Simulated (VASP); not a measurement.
# Te2Mo (r_r1.a) in VASP: single point with PBEsol+D4

Aim: the single point of Te2Mo (r_r1.a) with PBEsol+D4.

Everything below comes from runs of VASP 6.6.1. Logs are shortened: lines on timing, memory, paths and dates and some standing lists are left out, and cuts for length are marked.

**1. The cell of the first run**

The cell holds a slab with vacuum, 3 atoms: a = 3.464 Å, b = 3.464 Å, c = 25.460 Å, α = 90.00°, β = 90.00°, γ = 120.00°.

**2. Single point, PBEsol+D4**

The input, INCAR:

```
SYSTEM = Te2Mo
PREC = Accurate
ENCUT = 400
EDIFF = 1E-6
ISMEAR = 0
SIGMA = 0.04
LREAL = .False.
LASPH = .True.
NELM = 120
ALGO = Normal
ISIF = 2
LWAVE = .False.
LCHARG = .False.
LDIPOL = .True.
IDIPOL = 3
DIPOL = 0.5 0.5 0.366
GGA = PS
IVDW = 13
NBANDS = 20
GGA_COMPAT = .False.
NELMDL = -8
```

The input, KPOINTS:

```
regular mesh
0
Gamma
  12 12 1
  0 0 0
```

The input, POSCAR:

```
Te2Mo
1.0
    3.4639827934      0.0000000000      0.0000000000
   -1.7319913967      2.9998970974      0.0000000000
    0.0000000000      0.0000000000     25.4600000000
Te Mo
2 1
Direct
    0.6666666667      0.3333333333      0.2952118380
    0.6666666667      0.3333333333      0.4372556843
    0.3333333333      0.6666666667      0.3663003042
```

Potentials or basis: VASP PAW PBE potentials, release 64 (Te, Mo_sv).

The run is started by

```
$ cat potpaw_PBE.64/Te/POTCAR potpaw_PBE.64/Mo_sv/POTCAR > POTCAR
$ mpirun -np 1 vasp_std > vasp.out
```

OUTCAR:

```text
SYSTEM = Te2Mo
   PREC = Accurate
   ENCUT = 400
   EDIFF = 1E-6
   ISMEAR = 0
   LREAL = .False.
   LASPH = .True.
   NELM = 120
   ISIF = 2
   GGA = PS
   IVDW = 13
   NELMDL = -8

 ion  position               nearest neighbor table
   1  0.667  0.333  0.295-   3 2.70   3 2.70   3 2.70   2 3.62
   2  0.667  0.333  0.437-   3 2.70   3 2.70   3 2.70   1 3.62
   3  0.333  0.667  0.366-   2 2.70   2 2.70   2 2.70   1 2.70   1 2.70   1 2.70

  LATTYP: Found a hexagonal cell.
 ALAT       =     3.4639827934
 C/A-ratio  =     7.3499210356

  Lattice vectors:

 A1 = (   3.4639827934,   0.0000000000,   0.0000000000)
 A2 = (  -1.7319913967,   2.9998970974,   0.0000000000)
 A3 = (   0.0000000000,   0.0000000000,  25.4600000000)

Analysis of symmetry for initial positions (statically):
=====================================================================
 Subroutine PRICEL returns:
 Original cell was already a primitive cell.

 Routine SETGRP: Setting up the symmetry group for a
 hexagonal supercell.

 Subroutine GETGRP returns: Found  6 space group operations
 (whereof  6 operations were pure point group operations)
 out of a pool of 24 trial point group operations.

The static configuration has the point symmetry C_3v.

Analysis of symmetry for dynamics (positions and initial velocities):
=====================================================================
 Subroutine PRICEL returns:
 Original cell was already a primitive cell.

 Routine SETGRP: Setting up the symmetry group for a
 hexagonal supercell.

 Subroutine GETGRP returns: Found  6 space group operations
 (whereof  6 operations were pure point group operations)
 out of a pool of 24 trial point group operations.

The dynamic configuration has the point symmetry C_3v.

 Subroutine INISYM returns: Found  6 space group operations
 (whereof  6 operations are pure point group operations),
 and found     1 'primitive' translations

----------------------------------------------------------------------------------------

                                     Primitive cell

  volume of cell :     264.5699

  direct lattice vectors                    reciprocal lattice vectors
     3.463982793  0.000000000  0.000000000     0.288685037  0.166672384  0.000000000
    -1.731991397  2.999897097  0.000000000     0.000000000  0.333344767  0.000000000
     0.000000000  0.000000000 25.460000000     0.000000000  0.000000000  0.039277298

  length of vectors
     3.463982793  3.463982793 25.460000000     0.333344767  0.333344767  0.039277298
[... 83 lines left out ...]
   ISIF   =      2    stress and relaxation
   ISYM   =      2    0-nonsym 1-usesym 2-fastsym
   POTIM  = 0.5000    time-step for ionic-motion
   TEBEG  =    0.0;   TEEND  =   0.0 temperature during run
   PSTRESS=    0.0 pullay stress
   NELECT =      26.0000    total number of electrons
   NUPDOWN=      -1.0000    fix difference up-down
   EMIN   =  10.00;   EMAX   =-10.00  energy-range for DOS
   EFERMI =   0.00;   METHOD = LEGACY
   ISMEAR =     0;   SIGMA  =   0.04  broadening in eV -4-tet -1-fermi 0-gaus
   EFERMI_NEDOS =   21; number of points for ismear=-14 and -15
   IALGO  =     38    algorithm
   IMIX   =      4    mixing-type and parameters
     AMIX     =   0.40;   BMIX     =  1.00
     AMIX_MAG =   1.60;   BMIX_MAG =  1.00
  volume/ion in A,a.u.               =      88.19       595.14
  Fermi-wavevector in a.u.,A,eV,Ry     =   0.755473  1.427638  7.765388  0.570740
  Thomas-Fermi vector in A             =   1.853376
   LORBIT       =      0    0 simple, 1 ext, 2 COOP (PROOUT), +10 PAW based schemes
   GGA     = PS    functional components
   LHFCALC =     F    Hartree Fock is set to
   AEXX    =    0.0000 exact exchange contribution
   IVDW    =    13    specifies the selected vdW correction
   LEPSILON=     F    determine dielectric tensor
   LRPA    =     F    only Hartree local field effects (RPA)
 non-spin polarized calculation
 Gauss-broadening in eV      SIGMA  =   0.04
  energy-cutoff  :      400.00
  volume of cell :      264.57
 maximum number of plane-waves:      4839
 NGX is ok and might be reduce to    24
   NGX = 11   NGY = 11   NGZ = 83

 dipolmoment           0.000000      0.000000     -0.000000 electrons x Angstroem

 number of electron      26.0000009 magnetization

 dipolmoment           0.000000      0.000000      0.000279 electrons x Angstroem

 Free energy of the ion-electron system (eV)
  ---------------------------------------------------
  ext. energy  EPLUGINS =         0.00000000
  ---------------------------------------------------
  free energy    TOTEN  =       -19.60793057 eV

  energy without entropy =      -19.60793057  energy(sigma->0) =      -19.60793057

 E-fermi :  -0.9709     XC(G=0):  -3.3750

 val. band max:       -1.3006069027   @ k =   0.3333   0.3333   0.0000
 cond. band min:      -0.0331966024   @ k =   0.3333   0.3333   0.0000
 fundamental gap:      1.2674103003
 Fermi energy:        -0.9708862488

 k-point     1 :       0.0000    0.0000    0.0000
  band No.  band energies     occupation
      1     -61.8014      2.00000
      2     -36.0377      2.00000
      3     -35.8589      2.00000
      4     -35.8589      2.00000
      5     -14.1779      2.00000
      6     -13.2080      2.00000
[... 426 lines left out ...]
     19       3.9199      0.00000
     20       6.0551      0.00000

------------------------ aborting loop because EDIFF is reached ----------------------------------------

 vacuum level on the upper side and lower side of the slab       (xc-potential included)        -0.003        -0.008

  DFT-D4 for vdW energy calculation

  Edisp (eV):   -0.68720

  FORCE on cell =-STRESS in cart. coord.  units (eV):
  Direction    XX          YY          ZZ          XY          YZ          ZX
  --------------------------------------------------------------------------------------
  -------------------------------------------------------------------------------------
  Total      -0.04523    -0.04523     0.08821     0.00000     0.00000     0.00000
  in kB      -0.27393    -0.27393     0.53420     0.00000     0.00000     0.00000
  external pressure =       -0.00 kB  Pullay stress =        0.00 kB

 VOLUME and BASIS-vectors are now :
 -----------------------------------------------------------------------------
  energy-cutoff  :      400.00
  volume of cell :      264.57
      direct lattice vectors                 reciprocal lattice vectors
     3.463982793  0.000000000  0.000000000     0.288685037  0.166672384  0.000000000
    -1.731991397  2.999897097  0.000000000     0.000000000  0.333344767  0.000000000
     0.000000000  0.000000000 25.460000000     0.000000000  0.000000000  0.039277298

 POSITION                                       TOTAL-FORCE (eV/Angst)
 -----------------------------------------------------------------------------------
      1.73199      0.99997      7.51609        -0.000000      0.000000     -0.030766
      1.73199      0.99997     11.13253         0.000000     -0.000000      0.070050
     -0.00000      1.99993      9.32601        -0.000000     -0.000000     -0.039284
 -----------------------------------------------------------------------------------
    total drift:                                0.000000     -0.000000     -0.000507

  FREE ENERGIE OF THE ION-ELECTRON SYSTEM (eV)
  ---------------------------------------------------
  free  energy   TOTEN  =       -20.2951338871 eV

  energy  without entropy=      -20.2951338871  energy(sigma->0) =      -20.29513389

 vacuum level on the upper side and lower side of the slab         3.615         3.611
```

stdout:

```text
POSCAR found type information on POSCAR TeMo
 POSCAR found :  2 types and       3 ions
 scaLAPACK will be used
 -----------------------------------------------------------------------------
|                                                                             |
|                                                                             |
|     You enforced a specific xc type in the INCAR file but a different       |
|     I HOPE YOU KNOW WHAT YOU ARE DOING!                                     |
|                                                                             |
 -----------------------------------------------------------------------------

 LDA part: xc-table for (Slater+PW92), standard interpolation
 POSCAR, INCAR and KPOINTS ok, starting setup
 FFT: planning ... GRIDC
 FFT: planning ... GRID_SOFT
 FFT: planning ... GRID
 WAVECAR not read
 entering main loop
```

Wall time 91 s (1 thread of Intel Xeon Platinum 8375C at 2.90GHz (Ice Lake), shared host); peak memory 0.32 GiB.

Results:

```yaml
Free_energy: -20.2951 eV
Largest_force: 0.070 eV/Å
Band_gap_on_the_k_mesh: 1.27 eV, direct
Dispersion_energy_per_atom: -0.229 eV
```

Forces on the atoms (eV/Å):
```
Te   0.000  0.000 -0.031
Te   0.000  0.000  0.070
Mo   0.000  0.000 -0.039
```

Caveat: the PAW data sets were made with another functional, which shifts forces and pressure a little; spin-orbit coupling is left out, which moves the levels of the heavy elements.
